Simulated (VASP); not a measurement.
AlRu (rocksalt type), 2 atoms in the cell. It takes space group Fm-3m (No. 225, cubic). The conventional cell has a = 4.419 Å, b = 4.419 Å, c = 4.419 Å, α = 90.00°, β = 90.00°, γ = 90.00°. Within 2.9 Å of Ru (site symmetry m-3m) lie 6 Al at 2.21 Å. Al (site symmetry m-3m) has 6 Ru at 2.21 Å within 2.9 Å. 

```yaml
Program: VASP 6.6.1
Task: single point
Functional: PBEsol
Potentials_or_basis: VASP PAW PBE potentials, release 64 (Ru_pv, Al)
Cutoff: 500 eV
k_mesh: 14 × 14 × 14
Occupations: fermi-dirac, width 0.05 eV
Spin: no spin polarisation
Dipole_correction: no
Further_INCAR_settings: ALGO = Normal; EDIFF = 1e-06; NBANDS = 16
```

Potentials or basis: VASP PAW PBE potentials, release 64 (Ru_pv, Al).

The run is started by

```console
$ cat potpaw_PBE.64/Ru_pv/POTCAR potpaw_PBE.64/Al/POTCAR > POTCAR
$ mpirun -np 1 vasp_std > vasp.out
```

Hardware: 1 thread of Intel Xeon 8481C (shared host).

Q: How long does it take, and how much memory?

A: Wall time 13 s on 1 thread of Intel Xeon 8481C (shared host), peak memory 0.16 GiB. Counts: scf iterations 11, k points 104.
